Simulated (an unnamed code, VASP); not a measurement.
# Two plane-wave programs on Ir

```
Ir
1.0
     0.00000    2.13060    1.56450
     2.13060    0.00000    1.56450
     2.13060    2.13060    0.00000
Ir
1
Cartesian
  0.0000 0.0000 0.0000
```

Alike in both runs: task single point; functional LDA; k mesh 22 × 22 × 22; occupations gaussian, width 0.15 eV; no spin polarisation.

|  | VASP | unnamed code |
| --- | --- | --- |
| version | VASP 6.6.1 | unnamed code |
| potentials or method | VASP PAW LDA potentials, release 64 (Ir), cutoff 520 eV | scalar-relativistic, plane waves, PAW |
| valence electrons in the cell | 9 | 17 |

The unnamed code gave:

| Quantity | Value |
| --- | --- |
| gap on the k mesh at the Fermi level (eV) | none |
| pressure (GPa) | 2.4 |
| traceless stress, the component that is largest in VASP (GPa) | 16.48 |

Question: Which values does VASP return?

Answer: gap on the k mesh at the Fermi level (eV): none; pressure (GPa): 4.8; traceless stress, the component that is largest in VASP (GPa): 16.08.

LDA's correlation is that of Perdew and Zunger in VASP and of Perdew and Wang (1992) in the unnamed code. A gap of «none» marks a metal or a gap that the smearing closes. VASP's potentials hold 9 valence electrons a cell and the unnamed code's 17, so a difference there can come from the potentials and not from the codes.

Neither program's run includes spin-orbit coupling.

How long it took:

|  | VASP | unnamed code |
| --- | --- | --- |
| wall time | not given | 9.7 s |
| run on | 1 core | 1 thread |
| processor | Intel Xeon 6975P-C (Granite Rapids) | Intel Xeon Platinum 8223CL (Skylake/Cascade Lake) |
| launch command | `mpirun -np 1 vasp_std > vasp.out` | `dft run input.yaml --threads 1 --pin off --max-ram 2048MiB --backend cpu --events-out ev --progress --plain --runs-dir out` |

Each time is that of a single run on a shared host, so it is rough. A run may also have computed things that aren't shown. The unnamed code was a development build. These times show the scale of the cost.
